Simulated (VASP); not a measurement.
**CdF2: elastic constants with LDA**

CdF2:

```
Cd F
1.0
     0.00000    2.69400    2.69400
     2.69400    0.00000    2.69400
     2.69400    2.69400    0.00000
Cd F
1 2
Direct
  0.00000 0.00000 0.00000
  0.75000 0.75000 0.75000
  0.25000 0.25000 0.25000
```

```json
{
 "Program": "VASP 6.6.1",
 "Task": "elastic constants",
 "Functional": "LDA",
 "Potentials or basis": "VASP PAW LDA potentials, release 64 (Cd, F)",
 "Cutoff": "600 eV",
 "k mesh": "7 × 7 × 7",
 "Occupations": "gaussian, width 0.01 eV",
 "Spin": "no spin polarisation",
 "Dipole correction": "no",
 "Ions in elastic constants": "relaxed",
 "Further INCAR settings": "ALGO = Normal; EDIFF = 1e-08; IBRION = 6; POTIM = 0.015; NSW = 1; ISIF = 3"
}
```

| Quantity | Value |
| --- | --- |
| Elastic constants C11, C12, C44 | 176, 65, 21 GPa |
| Voigt bulk modulus | 102 GPa |
| Highest phonon frequency at Γ, LO-TO splitting left out | 295 cm⁻¹ |

Phonon frequencies in cm⁻¹ (negative: imaginary):
| q point | frequencies |
| --- | --- |
| (0.000, 0.000, 0.000) | 0 0 0 216 216 216 295 295 295 |

Elastic tensor in Voigt notation (GPa, in the Cartesian axes of the cell as first typed):
```
176  65  65   0   0   0
 65 176  65   0   0   0
 65  65 176   0   0   0
  0   0   0  21   0   0
  0   0   0   0  21   0
  0   0   0   0   0  21
```

Clamped-ion elastic tensor (GPa):
```
176  65  65   0   0   0
 65 176  65   0   0   0
 65  65 176   0   0   0
  0   0   0  24   0   0
  0   0   0   0  24   0
  0   0   0   0   0  24
```

It took 5.3 min on 1 thread of Intel(R) Xeon(R) 6975P-C (Granite Rapids), with other jobs on the host, peak memory 0.27 GiB.

Note on the elastic constants: the cell is under a tension of 4.9 GPa (a pressure of −4.9 GPa), the mean of the first three numbers on the first "in kB" line of OUTCAR. With IBRION = 6, VASP's tables follow a convention in which the nine constants of the upper-left block (C11, C12, …, C33) lack the cell's pressure, while stability, moduli and sound speeds follow from the slopes of stress against strain, which include it. So 4.9 GPa was taken from those nine, and the others, such as C44, are unchanged. That makes C11 176 GPa in place of 181, and the Voigt bulk modulus 102 GPa in place of 107.

Caveat: the cell is under stress, which shifts elastic constants.
